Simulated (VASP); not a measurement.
# MoS (F-43m) in VASP: single point with PBE+U

Aim: the single point of MoS with PBE+U.

Program: VASP 6.6.1. These are calculated values, not measurements. Logs are shortened: lines on timing, memory, paths and dates and some standing lists are left out, and cuts for length are marked.

### 1 The cell of the first run

It takes space group F-43m (No. 216, cubic). Conventional cell: a = 5.951 Å, b = 5.951 Å, c = 5.951 Å, α = 90.00°, β = 90.00°, γ = 90.00°. Mo (site symmetry -43m) has 4 S at 2.58 Å within 3.4 Å. S (site symmetry -43m) has 4 Mo at 2.58 Å within 3.4 Å.

### 2 Single point, PBE+U, collinear spin

File INCAR:

```
PREC = Accurate
ENCUT = 520
EDIFF = 1E-6
ISMEAR = 0
SIGMA = 0.1
LREAL = False
LASPH = True
NELM = 150
ALGO = Normal
ISIF = 2
LWAVE = False
LCHARG = False
ISPIN = 2
MAGMOM = 2 -2 0 0
LORBIT = 11
LMAXMIX = 4
LDAU = True
LDAUTYPE = 2
LDAUL = 2 -1
LDAUU = 4.38 0
LDAUJ = 0 0
LDAUPRINT = 1
GGA = PE
NBANDS = 32
```

File KPOINTS:

```
Automatic mesh
0
Gamma
  12 12 6
```

File POSCAR:

```
MoS
1.0
    0.0000000000      2.9755887196      2.9755887196
    2.9755887196      0.0000000000      2.9755887196
    5.9511774392      5.9511774392      0.0000000000
Mo S
2 2
Direct
    1.0000000000      0.0000000000      0.0000000000
    1.0000000000      0.0000000000      0.5000000000
    0.2500000000      0.2500000000      0.1250000000
    0.2500000000      0.2500000000      0.6250000000
```

Potentials or basis: VASP PAW PBE potentials, release 64 (Mo_sv, S).

Run with:

```sh
$ cat potpaw_PBE.64/Mo_sv/POTCAR potpaw_PBE.64/S/POTCAR > POTCAR
$ mpirun -np 1 vasp_std > vasp.out
```

OUTCAR:

```text
PREC = Accurate
   ENCUT = 520
   EDIFF = 1E-6
   ISMEAR = 0
   LREAL = False
   LASPH = True
   NELM = 150
   ISIF = 2
   ISPIN = 2
   LORBIT = 11
   GGA = PE

 ion  position               nearest neighbor table
   1  0.000  0.000  0.000-   4 2.58   3 2.58   3 2.58   3 2.58
   2  0.000  0.000  0.500-   3 2.58   4 2.58   4 2.58   4 2.58
   3  0.250  0.250  0.125-   1 2.58   1 2.58   2 2.58   1 2.58
   4  0.250  0.250  0.625-   2 2.58   2 2.58   1 2.58   2 2.58

  LATTYP: Found a trigonal (rhomboedric) cell.
 ALAT       =     7.2886740474
 COS(alpha) =     0.8333333333

  Lattice vectors:

 A1 = (   5.9511774392,   2.9755887196,  -2.9755887196)
 A2 = (   2.9755887196,   2.9755887196,  -5.9511774392)
 A3 = (   2.9755887196,   5.9511774392,  -2.9755887196)

Analysis of symmetry for initial positions (statically):
=====================================================================
 Subroutine PRICEL returns following result:

  LATTYP: Found a face centered cubic cell.
 ALAT       =     5.9511774392
[... 12 lines left out ...]
 Subroutine GETGRP returns: Found  6 space group operations
 (whereof  6 operations were pure point group operations)
 out of a pool of 12 trial point group operations.

The static configuration has the point symmetry C_3v.

Analysis of symmetry for dynamics (positions and initial velocities):
=====================================================================
 Subroutine PRICEL returns following result:

  LATTYP: Found a face centered cubic cell.
 ALAT       =     5.9511774392
[... 12 lines left out ...]
 Subroutine GETGRP returns: Found  6 space group operations
 (whereof  6 operations were pure point group operations)
 out of a pool of 12 trial point group operations.

The dynamic configuration has the point symmetry C_3v.

Analysis of structural, dynamic, and magnetic symmetry:
=====================================================================
 Subroutine PRICEL returns following result:

  LATTYP: Found a face centered cubic cell.
 ALAT       =     5.9511774392
[... 12 lines left out ...]
 Subroutine GETGRP returns: Found  6 space group operations
 (whereof  6 operations were pure point group operations)
 out of a pool of 12 trial point group operations.

The overall configuration has the point symmetry C_3v.

 Subroutine INISYM returns: Found  6 space group operations
 (whereof  6 operations are pure point group operations),
 and found     2 'primitive' translations

----------------------------------------------------------------------------------------

                                     Primitive cell

  volume of cell :      52.6925

  direct lattice vectors                    reciprocal lattice vectors
     0.000000000  2.975588720  2.975588720    -0.168033975  0.168033975  0.168033975
     2.975588720  0.000000000  2.975588720     0.168033975 -0.168033975  0.168033975
     2.975588720  2.975588720  0.000000000     0.168033975  0.168033975 -0.168033975

  length of vectors
     4.208117923  4.208117923  4.208117923     0.291043382  0.291043382  0.291043382

[... 153 lines left out ...]
 -0.0000 -0.0060 -0.0000  0.0060  0.8335

spin component  2

  0.0863 -0.0064 -0.0000 -0.0064  0.0000
 -0.0064  0.0863 -0.0000  0.0064  0.0000
 -0.0000 -0.0000  0.0250 -0.0000  0.0000
 -0.0064  0.0064 -0.0000  0.0863 -0.0000
  0.0000  0.0000  0.0000 -0.0000  0.0250

 occupancies and eigenvectors

  o =  0.0250  v =  0.0000  0.0000  0.0000  0.0000  0.0000 -0.0000 -0.0004 -0.0682  0.0003  0.9977      0.0000  0.0000  0.0000  0.0000  0.0000  0.0000  0.0000  0.0000  0.0000  0.0000
  o =  0.0250  v =  0.0000  0.0000  0.0000  0.0000  0.0000  0.0004  0.0002  0.9977  0.0002  0.0682      0.0000  0.0000  0.0000  0.0000  0.0000  0.0000  0.0000  0.0000  0.0000  0.0000
  o =  0.0799  v =  0.0000  0.0000  0.0000  0.0000  0.0000  0.3576  0.8145 -0.0002 -0.4569  0.0005      0.0000  0.0000  0.0000  0.0000  0.0000  0.0000  0.0000  0.0000  0.0000  0.0000
  o =  0.0799  v =  0.0000  0.0000  0.0000  0.0000  0.0000 -0.7340 -0.0573  0.0005 -0.6767  0.0002      0.0000  0.0000  0.0000  0.0000  0.0000  0.0000  0.0000  0.0000  0.0000  0.0000
  o =  0.0992  v =  0.0000  0.0000  0.0000  0.0000  0.0000  0.5774 -0.5774 -0.0000 -0.5774  0.0000      0.0000  0.0000  0.0000  0.0000  0.0000  0.0000  0.0000  0.0000  0.0000  0.0000
  o =  0.5502  v =  0.2327 -0.5611 -0.0085  0.7938 -0.0285  0.0000  0.0000  0.0000  0.0000  0.0000      0.0000  0.0000  0.0000  0.0000  0.0000  0.0000  0.0000  0.0000  0.0000  0.0000
  o =  0.5502  v =  0.7823  0.5926 -0.0285  0.1896  0.0085  0.0000  0.0000  0.0000  0.0000  0.0000      0.0000  0.0000  0.0000  0.0000  0.0000  0.0000  0.0000  0.0000  0.0000  0.0000
  o =  0.7988  v =  0.5774 -0.5774  0.0000 -0.5774  0.0000  0.0000  0.0000  0.0000  0.0000  0.0000      0.0000  0.0000  0.0000  0.0000  0.0000  0.0000  0.0000  0.0000  0.0000  0.0000
  o =  0.8337  v =  0.0000 -0.0210  0.0000  0.0210  0.9996  0.0000  0.0000  0.0000  0.0000  0.0000      0.0000  0.0000  0.0000  0.0000  0.0000  0.0000  0.0000  0.0000  0.0000  0.0000
  o =  0.8337  v = -0.0243 -0.0121 -0.9996 -0.0121  0.0000  0.0000  0.0000  0.0000  0.0000  0.0000      0.0000  0.0000  0.0000  0.0000  0.0000  0.0000  0.0000  0.0000  0.0000  0.0000

atom =   2  type =  1  l = 2

 onsite density matrix

spin component  1

  0.0863 -0.0064 -0.0000 -0.0064  0.0000
 -0.0064  0.0863 -0.0000  0.0064  0.0000
 -0.0000 -0.0000  0.0250 -0.0000 -0.0000
 -0.0064  0.0064 -0.0000  0.0863 -0.0000
  0.0000  0.0000 -0.0000 -0.0000  0.0250

spin component  2

  0.6332 -0.0828  0.0069 -0.0828 -0.0000
 -0.0828  0.6332  0.0034  0.0828 -0.0060
  0.0069  0.0034  0.8335  0.0034 -0.0000
 -0.0828  0.0828  0.0034  0.6332  0.0060
 -0.0000 -0.0060 -0.0000  0.0060  0.8335

 occupancies and eigenvectors

  o =  0.0250  v =  0.0000 -0.0004  0.0040  0.0004  1.0000  0.0000  0.0000  0.0000  0.0000  0.0000      0.0000  0.0000  0.0000  0.0000  0.0000  0.0000  0.0000  0.0000  0.0000  0.0000
  o =  0.0250  v =  0.0004  0.0002  1.0000  0.0002 -0.0040  0.0000  0.0000  0.0000  0.0000  0.0000      0.0000  0.0000  0.0000  0.0000  0.0000  0.0000  0.0000  0.0000  0.0000  0.0000
  o =  0.0799  v =  0.1974  0.7848 -0.0001 -0.5875  0.0005  0.0000  0.0000  0.0000  0.0000  0.0000      0.0000  0.0000  0.0000  0.0000  0.0000  0.0000  0.0000  0.0000  0.0000  0.0000
  o =  0.0799  v =  0.7923  0.2252 -0.0005  0.5671 -0.0001  0.0000  0.0000  0.0000  0.0000  0.0000      0.0000  0.0000  0.0000  0.0000  0.0000  0.0000  0.0000  0.0000  0.0000  0.0000
  o =  0.0992  v = -0.5774  0.5774 -0.0000  0.5774 -0.0000  0.0000  0.0000  0.0000  0.0000  0.0000      0.0000  0.0000  0.0000  0.0000  0.0000  0.0000  0.0000  0.0000  0.0000  0.0000
  o =  0.5502  v =  0.0000  0.0000  0.0000  0.0000  0.0000  0.3357 -0.4764 -0.0122  0.8121 -0.0271      0.0000  0.0000  0.0000  0.0000  0.0000  0.0000  0.0000  0.0000  0.0000  0.0000
  o =  0.5502  v =  0.0000  0.0000  0.0000  0.0000  0.0000  0.7439  0.6626 -0.0271  0.0813  0.0122      0.0000  0.0000  0.0000  0.0000  0.0000  0.0000  0.0000  0.0000  0.0000  0.0000
  o =  0.7988  v =  0.0000  0.0000  0.0000  0.0000  0.0000  0.5774 -0.5774  0.0000 -0.5774  0.0000      0.0000  0.0000  0.0000  0.0000  0.0000  0.0000  0.0000  0.0000  0.0000  0.0000
  o =  0.8337  v =  0.0000  0.0000  0.0000  0.0000  0.0000  0.0000 -0.0210  0.0000  0.0210  0.9996      0.0000  0.0000  0.0000  0.0000  0.0000  0.0000  0.0000  0.0000  0.0000  0.0000
  o =  0.8337  v =  0.0000  0.0000  0.0000  0.0000  0.0000 -0.0243 -0.0121 -0.9996 -0.0121  0.0000      0.0000  0.0000  0.0000  0.0000  0.0000  0.0000  0.0000  0.0000  0.0000  0.0000

 number of electron      40.0000005 magnetization       0.0000000

 Free energy of the ion-electron system (eV)
  ---------------------------------------------------
  ext. energy  EPLUGINS =         0.00000000
  ---------------------------------------------------
  free energy    TOTEN  =       -21.42950038 eV

  energy without entropy =      -21.41509597  energy(sigma->0) =      -21.42229818

 E-fermi :   4.9106     XC(G=0):  -9.1606

 val. band max:        4.9051459257   @ k =   0.5000   0.1667   0.0000
 cond. band min:       4.9211822130   @ k =  -0.3333   0.1667   0.0000
 fundamental gap:      0.0160362873
 Fermi energy:         4.9105938764

 spin component 1

 k-point     1 :       0.0000    0.0000    0.0000
  band No.  band energies     occupation
      1     -57.0826      1.00000
      2     -54.9464      1.00000
      3     -31.3400      1.00000
      4     -31.3400      1.00000
      5     -31.1822      1.00000
      6     -29.0091      1.00000
[... 1673 lines left out ...]
     31      12.4503      0.00000
     32      12.6126      0.00000

 [... further k-points ...]

------------------------ aborting loop because EDIFF is reached ----------------------------------------

  FORCE on cell =-STRESS in cart. coord.  units (eV):
  Direction    XX          YY          ZZ          XY          YZ          ZX
  --------------------------------------------------------------------------------------
  -------------------------------------------------------------------------------------
  Total       -2.4264665     -2.4264665     -2.4264665      1.0921662     -1.0921662     -1.0921662
  in kB      -36.8897892    -36.8897892    -36.8897892     16.6043013    -16.6043013    -16.6043013
  external PRESSURE =     -36.8897892 kB  Pullay stress =       0.0000000 kB

 VOLUME and BASIS-vectors are now :
 -----------------------------------------------------------------------------
  energy-cutoff  :      520.00
  volume of cell :      105.38
      direct lattice vectors                 reciprocal lattice vectors
     0.000000000  2.975588720  2.975588720    -0.168033975  0.168033975  0.168033975
     2.975588720  0.000000000  2.975588720     0.168033975 -0.168033975  0.168033975
     5.951177439  5.951177439  0.000000000     0.084016987  0.084016987 -0.084016987

 POSITION                                       TOTAL-FORCE (eV/Angst)
 -----------------------------------------------------------------------------------
      0.00000      0.00000      0.00000         0.270968      0.270968     -0.270968
      2.97559      2.97559      0.00000         0.270968      0.270968     -0.270968
      1.48779      1.48779      1.48779        -0.270968     -0.270968      0.270968
      4.46338      4.46338      1.48779        -0.270968     -0.270968      0.270968
 -----------------------------------------------------------------------------------
    total drift:                               -0.000062     -0.000062      0.000062

  FREE ENERGIE OF THE ION-ELECTRON SYSTEM (eV)
  ---------------------------------------------------
  free  energy   TOTEN  =       -21.4295003822 eV

  energy  without entropy=      -21.4150959704  energy(sigma->0) =      -21.42229818

 total charge

# of ion       s       p       d       tot
------------------------------------------
    1        2.210   6.072   3.839  12.121
    2        2.210   6.072   3.839  12.121
    3        1.318   2.388   0.000   3.707
    4        1.318   2.388   0.000   3.707
--------------------------------------------------
tot          7.056  16.921   7.678  31.654

 magnetization (x)

# of ion       s       p       d       tot
------------------------------------------
    1        0.040   0.035   3.234   3.308
    2       -0.040  -0.035  -3.234  -3.308
    3       -0.007  -0.122   0.000  -0.129
    4        0.007   0.122   0.000   0.129
--------------------------------------------------
tot          0.000   0.000   0.000   0.000
```

It took 16 min on 1 thread of Oxide Virtual Turin-like, shared host; peak memory 0.57 GiB.

Results:

- Free energy: -21.4295 eV
- Pressure: -3.7 GPa
- Band gap on the k mesh: zero (filled and empty bands overlap)
- Net moment: 0.00 μB per cell
- Site moments: Mo +3.31, -3.31; S -0.13, +0.13 μB
- Valence electrons inside the program's atomic spheres: Mo 12.12; S 3.71

Eigenvalues of the final occupation matrices:
| site | spin | trace | eigenvalues |
| --- | --- | --- | --- |
| site 1 d | 1 | 3.57 | 0.55 0.55 0.80 0.83 0.83 |
| site 1 d | 2 | 0.31 | 0.03 0.03 0.08 0.08 0.10 |
| site 2 d | 1 | 0.31 | 0.03 0.03 0.08 0.08 0.10 |
| site 2 d | 2 | 3.57 | 0.55 0.55 0.80 0.83 0.83 |

Caveat: the cell stands under tension.
